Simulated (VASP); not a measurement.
Write the native input for VASP 6.6.1 that does the following.

* Task: single point
* Functional: PBE
* Potentials or basis: VASP PAW PBE potentials, release 64 (Tm, In_d, F)
* Cutoff: 600 eV
* k mesh: 3 × 3 × 2
* Occupations: gaussian, width 0.15 eV
* Spin: no spin polarisation
* Dipole correction: no
* Further INCAR settings: ALGO = Normal; EDIFF = 1e-06; NBANDS = 41

The structure of TmInF4 lies in POSCAR:

```
TmInF4
1.0
    4.5246938674      0.0000000000      0.0000000000
   -2.2623469337      3.9184998335      0.0000000000
    0.0000000000      0.0000000000      6.0677693088
Tm In F
1 1 4
Direct
    0.3333333333      0.6666666667      0.6228900732
    0.0000000000      0.0000000000      0.0535244869
    0.6666666667      0.3333333333      0.1357133115
    0.8332608059      0.1667391941      0.6531590195
    0.8332608059      0.6665216118      0.6531590195
    0.3334783882      0.1667391941      0.6531590195
```

The cell was generated, and may not be a known phase.

These files were run (other wordings do the same):

INCAR

```
PREC = Accurate
ENCUT = 600
EDIFF = 1E-6
ISMEAR = 0
SIGMA = 0.15
LREAL = F
LASPH = T
NELM = 200
ALGO = Normal
ISIF = 2
LWAVE = F
LCHARG = T
GGA = PE
LELF = T
LVHAR = T
NBANDS = 41
GGA_COMPAT = F
LMAXMIX = 6
```

KPOINTS

```
Automatic mesh
0
Gamma
  3 3 2
```

Potentials or basis: VASP PAW PBE potentials, release 64 (Tm, In_d, F).

Command:

```sh
$ cat potpaw_PBE.64/Tm/POTCAR potpaw_PBE.64/In_d/POTCAR potpaw_PBE.64/F/POTCAR > POTCAR
$ mpirun -np 1 vasp_std > vasp.out
```

It gave:

```json
{"Pressure": "2.7 GPa", "Largest force": "0.281 eV/Å", "Band gap on the k mesh": "zero (bands 32 and 33 overlap by 0.05 eV)"}
```

Caveat: the k points lie up to 0.53 Å⁻¹ apart; spin-orbit coupling is left out, which moves the levels of the heavy elements; the run has no spin polarisation; semilocal functionals describe open f shells poorly, which spoils levels, moments and volumes.

Run time: 3.7 min on 1 thread of Intel Xeon 8481C, on a shared host, peak memory 0.26 GiB.
